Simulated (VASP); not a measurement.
# Al6W (Im-3m) in VASP: single point with PBE

Aim: the single point of Al6W with PBE.

Program: VASP 6.6.1. These are calculated values, not measurements. Logs are shortened: lines on timing, memory, paths and dates and some standing lists are left out, and cuts for length are marked.

### Step 1. The cell of the first run

It takes space group Im-3m (No. 229, cubic). The conventional cell has a = 7.449 Å, b = 7.449 Å, c = 7.449 Å, α = 90.00°, β = 90.00°, γ = 90.00°. Al (site symmetry 4mm) has 1 W at 2.41 Å and 1 Al at 2.62 Å within 3.2 Å. Within 3.2 Å of W (site symmetry m-3m) lie 6 Al at 2.41 Å.

The cell was generated, and may not be a known phase.

### Step 2. Single point, PBE

Contents of INCAR:

```
SYSTEM = Al6W
PREC     = Accurate       ! precision mode
ENCUT    = 500            ! plane-wave cutoff, eV
EDIFF    = 1E-6           ! SCF threshold, eV
ISMEAR   = 0              ! smearing method
SIGMA    = 0.2            ! smearing width, eV
LREAL    = .FALSE.        ! projectors in reciprocal space
LASPH    = .TRUE.         ! aspherical terms in the spheres
NELM     = 120            ! most SCF steps
ALGO     = Normal         ! electronic algorithm
ISIF     = 2              ! what is computed and relaxed
LWAVE    = .FALSE.        ! write WAVECAR
LCHARG   = .FALSE.        ! write CHGCAR
GGA      = PE             ! functional
NBANDS   = 25             ! bands
GGA_COMPAT= .FALSE.
```

Contents of KPOINTS:

```
Automatic mesh
0
G
  4 4 4
  0 0 0
```

Contents of POSCAR:

```
Al6W
1.0
   -3.7244144647      3.7244144647      3.7244144647
    3.7244144647     -3.7244144647      3.7244144647
    3.7244144647      3.7244144647     -3.7244144647
Al W
6 1
Direct
    0.0000000000      0.3241365394      0.3241365394
    0.0000000000      0.6758634606      0.6758634606
    0.3241365394      0.0000000000      0.3241365394
    0.6758634606      0.0000000000      0.6758634606
    0.3241365394      0.3241365394      0.0000000000
    0.6758634606      0.6758634606      0.0000000000
    0.0000000000      0.0000000000      0.0000000000
```

Potentials or basis: VASP PAW PBE potentials, release 64 (Al, W_sv).

Started as:

```
$ cat potpaw_PBE.64/Al/POTCAR potpaw_PBE.64/W_sv/POTCAR > POTCAR
$ mpirun -np 1 vasp_std > vasp.out
```

OUTCAR:

```text
SYSTEM = Al6W
   PREC = Accurate
   ENCUT = 500
   EDIFF = 1E-6
   ISMEAR = 0
   LREAL = .FALSE.
   LASPH = .TRUE.
   NELM = 120
   ISIF = 2
   GGA = PE

 ion  position               nearest neighbor table
   1  0.000  0.324  0.324-   7 2.41   2 2.62
   2  0.000  0.676  0.676-   7 2.41   1 2.62
   3  0.324  0.000  0.324-   7 2.41   4 2.62
   4  0.676  0.000  0.676-   7 2.41   3 2.62
   5  0.324  0.324  0.000-   7 2.41   6 2.62
   6  0.676  0.676  0.000-   7 2.41   5 2.62
   7  0.000  0.000  0.000-   1 2.41   2 2.41   3 2.41   4 2.41   5 2.41   6 2.41

  LATTYP: Found a body centered cubic cell.
 ALAT       =     7.4488289294

  Lattice vectors:

 A1 = (  -3.7244144647,   3.7244144647,   3.7244144647)
 A2 = (   3.7244144647,  -3.7244144647,   3.7244144647)
 A3 = (   3.7244144647,   3.7244144647,  -3.7244144647)

Analysis of symmetry for initial positions (statically):
=====================================================================
 Subroutine PRICEL returns:
 Original cell was already a primitive cell.

 Routine SETGRP: Setting up the symmetry group for a
 body centered cubic supercell.

 Subroutine GETGRP returns: Found 48 space group operations
 (whereof 48 operations were pure point group operations)
 out of a pool of 48 trial point group operations.

The static configuration has the point symmetry O_h .

Analysis of symmetry for dynamics (positions and initial velocities):
=====================================================================
 Subroutine PRICEL returns:
 Original cell was already a primitive cell.

 Routine SETGRP: Setting up the symmetry group for a
 body centered cubic supercell.

 Subroutine GETGRP returns: Found 48 space group operations
 (whereof 48 operations were pure point group operations)
 out of a pool of 48 trial point group operations.

The dynamic configuration has the point symmetry O_h .

 Subroutine INISYM returns: Found 48 space group operations
 (whereof 48 operations are pure point group operations),
 and found     1 'primitive' translations

----------------------------------------------------------------------------------------

                                     Primitive cell

  volume of cell :     206.6493

  direct lattice vectors                    reciprocal lattice vectors
    -3.724414465  3.724414465  3.724414465     0.000000000  0.134249291  0.134249291
     3.724414465 -3.724414465  3.724414465     0.134249291  0.000000000  0.134249291
     3.724414465  3.724414465 -3.724414465     0.134249291  0.134249291  0.000000000

  length of vectors
     6.450875081  6.450875081  6.450875081     0.189857168  0.189857168  0.189857168

  position of ions in fractional coordinates (direct lattice)
     0.000000000  0.324136539  0.324136539
     0.000000000  0.675863461  0.675863461
     0.324136539  0.000000000  0.324136539
     0.675863461  0.000000000  0.675863461
     0.324136539  0.324136539  0.000000000
     0.675863461  0.675863461  0.000000000
     0.000000000  0.000000000  0.000000000

  ion indices of the primitive-cell ions
   primitive index   ion index
                 1           1
                 2           2
                 3           3
                 4           4
                 5           5
                 6           6
                 7           7

----------------------------------------------------------------------------------------

 KPOINTS: Automatic mesh

Automatic generation of k-mesh.
 Grid dimensions read from file:
 generate k-points for:    4    4    4

 Generating k-lattice:

  Cartesian coordinates                     Fractional coordinates (reciprocal lattice)
     0.000000000  0.033562323  0.033562323     0.250000000  0.000000000  0.000000000
     0.033562323  0.000000000  0.033562323     0.000000000  0.250000000  0.000000000
     0.033562323  0.033562323  0.000000000     0.000000000  0.000000000  0.250000000

  Length of vectors
     0.047464292  0.047464292  0.047464292

  Shift w.r.t. Gamma in fractional coordinates (k-lattice)
     0.000000000  0.000000000  0.000000000

 Subroutine IBZKPT returns following result:
 ===========================================

 Found      8 irreducible k-points:

 Following reciprocal coordinates:
            Coordinates               Weight
  0.000000  0.000000  0.000000      1.000000
  0.250000  0.000000  0.000000     12.000000
  0.500000  0.000000  0.000000      6.000000
  0.250000  0.250000  0.000000     24.000000
  0.250000  0.250000  0.250000      2.000000
 -0.250000  0.250000  0.250000      6.000000
  0.500000  0.500000  0.250000     12.000000
  0.500000  0.500000  0.500000      1.000000
   k-points           NKPTS =      8   k-points in BZ     NKDIM =      8   number of bands    NBANDS=     25
   number of dos      NEDOS =    301   number of ions     NIONS =      7
   total plane-waves  NPLWV = 110592
   dimension x,y,z NGX =    48 NGY =   48 NGZ =   48
   dimension x,y,z NGXF=    96 NGYF=   96 NGZF=   96
   ions per type =               6   1
   NGX,Y,Z   is equivalent  to a cutoff of  12.37, 12.37, 12.37 a.u.
   NGXF,Y,Z  is equivalent  to a cutoff of  24.74, 24.74, 24.74 a.u.
 SYSTEM =  Al6W
   PREC   = accura    normal or accurate (medium, high low for compatibility)
   ISTART =      0    job   : 0-new  1-cont  2-samecut
   ICHARG =      2    charge: 1-file 2-atom 10-const
   ISPIN  =      1    spin polarized calculation?
   LNONCOLLINEAR =      F non collinear calculations
   LSORBIT =      F    spin-orbit coupling
   LASPH  =      T    aspherical Exc in radial PAW
   ENCUT  =  500.0 eV  36.75 Ry    6.06 a.u.  11.76 11.76 11.76*2*pi/ulx,y,z
   NELM   =    120;   NELMIN=  2; NELMDL= -5     # of ELM steps
   EDIFF  = 0.1E-05   stopping-criterion for ELM
   LREAL  =      F    real-space projection
   EDIFFG = 0.1E-04   stopping-criterion for IOM
   NSW    =      0    number of steps for IOM
   IBRION =     -1    ionic relax: 0-MD 1-quasi-New 2-CG
   NFREE  =      0    steps in history (QN), initial steepest desc. (CG)
   ISIF   =      2    stress and relaxation
   ISYM   =      2    0-nonsym 1-usesym 2-fastsym
   POTIM  = 0.5000    time-step for ionic-motion
   TEBEG  =    0.0;   TEEND  =   0.0 temperature during run
   PSTRESS=    0.0 pullay stress
   NELECT =      32.0000    total number of electrons
   NUPDOWN=      -1.0000    fix difference up-down
   EMIN   =  10.00;   EMAX   =-10.00  energy-range for DOS
   EFERMI =   0.00;   METHOD = LEGACY
   ISMEAR =     0;   SIGMA  =   0.20  broadening in eV -4-tet -1-fermi 0-gaus
   EFERMI_NEDOS =   21; number of points for ismear=-14 and -15
   IALGO  =     38    algorithm
   IMIX   =      4    mixing-type and parameters
     AMIX     =   0.40;   BMIX     =  1.00
     AMIX_MAG =   1.60;   BMIX_MAG =  1.00
  volume/ion in A,a.u.               =      29.52       199.22
  Fermi-wavevector in a.u.,A,eV,Ry     =   0.879117  1.661291 10.515225  0.772847
  Thomas-Fermi vector in A             =   1.999297
   LORBIT       =      0    0 simple, 1 ext, 2 COOP (PROOUT), +10 PAW based schemes
   GGA     = PE    functional components
   LHFCALC =     F    Hartree Fock is set to
   AEXX    =    0.0000 exact exchange contribution
   IVDW    =     0    specifies the selected vdW correction
   LEPSILON=     F    determine dielectric tensor
   LRPA    =     F    only Hartree local field effects (RPA)
 non-spin polarized calculation
 Gauss-broadening in eV      SIGMA  =   0.20
  energy-cutoff  :      500.00
  volume of cell :      206.65
 maximum number of plane-waves:      5281
   NGX = 23   NGY = 23   NGZ = 23

 number of electron      32.0000000 magnetization

 Free energy of the ion-electron system (eV)
  ---------------------------------------------------
  ext. energy  EPLUGINS =         0.00000000
  ---------------------------------------------------
  free energy    TOTEN  =       -29.57009620 eV

  energy without entropy =      -29.54410988  energy(sigma->0) =      -29.55710304

 E-fermi :   2.6451     XC(G=0):  -8.1149

 val. band max:        2.5871496369   @ k =   0.2500   0.2500   0.2500
 cond. band min:       2.9128967721   @ k =   0.2500   0.0000   0.0000
 fundamental gap:      0.3257471352
 Fermi energy:         2.6451152563

 k-point     1 :       0.0000    0.0000    0.0000
  band No.  band energies     occupation
      1     -69.6405      2.00000
      2     -34.0117      2.00000
      3     -34.0117      2.00000
      4     -34.0117      2.00000
      5      -4.5465      2.00000
      6      -1.4861      2.00000
[... 17 lines left out ...]
     24       5.9517      0.00000
     25       5.9517      0.00000

 k-point     2 :       0.2500    0.0000    0.0000
  band No.  band energies     occupation
      1     -69.6405      2.00000
      2     -34.0117      2.00000
      3     -34.0117      2.00000
      4     -34.0117      2.00000
      5      -4.2398      2.00000
      6      -1.9630      2.00000
[... 17 lines left out ...]
     24       6.2437      0.00000
     25       6.6388      0.00000

 k-point     3 :       0.5000    0.0000    0.0000
  band No.  band energies     occupation
      1     -69.6405      2.00000
      2     -34.0117      2.00000
      3     -34.0117      2.00000
      4     -34.0117      2.00000
      5      -3.5795      2.00000
      6      -2.9774      2.00000
[... 17 lines left out ...]
     24       6.1274      0.00000
     25       6.1560      0.00000

 k-point     4 :       0.2500    0.2500    0.0000
  band No.  band energies     occupation
      1     -69.6405      2.00000
      2     -34.0117      2.00000
      3     -34.0117      2.00000
      4     -34.0117      2.00000
      5      -3.6754      2.00000
      6      -2.4732      2.00000
[... 17 lines left out ...]
     24       6.4070      0.00000
     25       6.6005      0.00000

 k-point     5 :       0.2500    0.2500    0.2500
  band No.  band energies     occupation
      1     -69.6405      2.00000
      2     -34.0117      2.00000
      3     -34.0117      2.00000
      4     -34.0117      2.00000
      5      -3.1533      2.00000
      6      -2.4758      2.00000
[... 17 lines left out ...]
     24       5.3803      0.00000
     25       5.3803      0.00000

 k-point     6 :      -0.2500    0.2500    0.2500
  band No.  band energies     occupation
      1     -69.6405      2.00000
      2     -34.0117      2.00000
      3     -34.0117      2.00000
      4     -34.0117      2.00000
      5      -3.9626      2.00000
      6      -2.1918      2.00000
[... 17 lines left out ...]
     24       6.2610      0.00000
     25       6.7517      0.00000

 k-point     7 :       0.5000    0.5000    0.2500
  band No.  band energies     occupation
      1     -69.6405      2.00000
      2     -34.0117      2.00000
      3     -34.0117      2.00000
      4     -34.0117      2.00000
      5      -3.4204      2.00000
      6      -2.8069      2.00000
[... 17 lines left out ...]
     24       6.6832      0.00000
     25       6.7301      0.00000

 k-point     8 :       0.5000    0.5000    0.5000
  band No.  band energies     occupation
      1     -69.6405      2.00000
      2     -34.0116      2.00000
      3     -34.0116      2.00000
      4     -34.0116      2.00000
      5      -3.2754      2.00000
      6      -2.5800      2.00000
[... 17 lines left out ...]
     24       6.8848      0.00000
     25       6.8848      0.00000

------------------------ aborting loop because EDIFF is reached ----------------------------------------

  FORCE on cell =-STRESS in cart. coord.  units (eV):
  Direction    XX          YY          ZZ          XY          YZ          ZX
  --------------------------------------------------------------------------------------
  -------------------------------------------------------------------------------------
  Total        0.0879230      0.0879230      0.0879230     -0.0000000     -0.0000000      0.0000000
  in kB        0.6816774      0.6816774      0.6816774     -0.0000000     -0.0000000      0.0000000
  external PRESSURE =       0.6816774 kB  Pullay stress =       0.0000000 kB

 VOLUME and BASIS-vectors are now :
 -----------------------------------------------------------------------------
  energy-cutoff  :      500.00
  volume of cell :      206.65
      direct lattice vectors                 reciprocal lattice vectors
    -3.724414465  3.724414465  3.724414465     0.000000000  0.134249291  0.134249291
     3.724414465 -3.724414465  3.724414465     0.134249291  0.000000000  0.134249291
     3.724414465  3.724414465 -3.724414465     0.134249291  0.134249291  0.000000000

 POSITION                                       TOTAL-FORCE (eV/Angst)
 -----------------------------------------------------------------------------------
      2.41444      0.00000      0.00000         0.051495      0.000000      0.000000
      5.03439      0.00000      0.00000        -0.051495      0.000000      0.000000
      0.00000      2.41444      0.00000         0.000000      0.051495      0.000000
      0.00000      5.03439      0.00000         0.000000     -0.051495      0.000000
      0.00000      0.00000      2.41444         0.000000      0.000000      0.051495
      0.00000      0.00000      5.03439        -0.000000      0.000000     -0.051495
      0.00000      0.00000      0.00000         0.000000      0.000000      0.000000
 -----------------------------------------------------------------------------------
    total drift:                                0.000000     -0.000000     -0.000000

  FREE ENERGIE OF THE ION-ELECTRON SYSTEM (eV)
  ---------------------------------------------------
  free  energy   TOTEN  =       -29.5700962029 eV

  energy  without entropy=      -29.5441098800  energy(sigma->0) =      -29.55710304
```

It took 71 s on 1 thread of Intel Xeon 8481C, shared host; peak memory 0.32 GiB.

What came out:

* Free energy: -29.5701 eV
* Pressure: 0.1 GPa
* Largest force: 0.051 eV/Å
* Band gap on the k mesh: zero (bands 16 and 17 overlap by 0.26 eV)

Forces in eV/Å, atoms in the order of the input:
```
Al   0.051  0.000  0.000
Al  -0.051  0.000  0.000
Al   0.000  0.051  0.000
Al   0.000 -0.051  0.000
Al   0.000  0.000  0.051
Al   0.000  0.000 -0.051
W    0.000  0.000  0.000
```

Caveat: spin-orbit coupling is left out, which moves the levels of the heavy elements.

The gap in the log of VASP goes by the Fermi energy; the results here count the filled bands.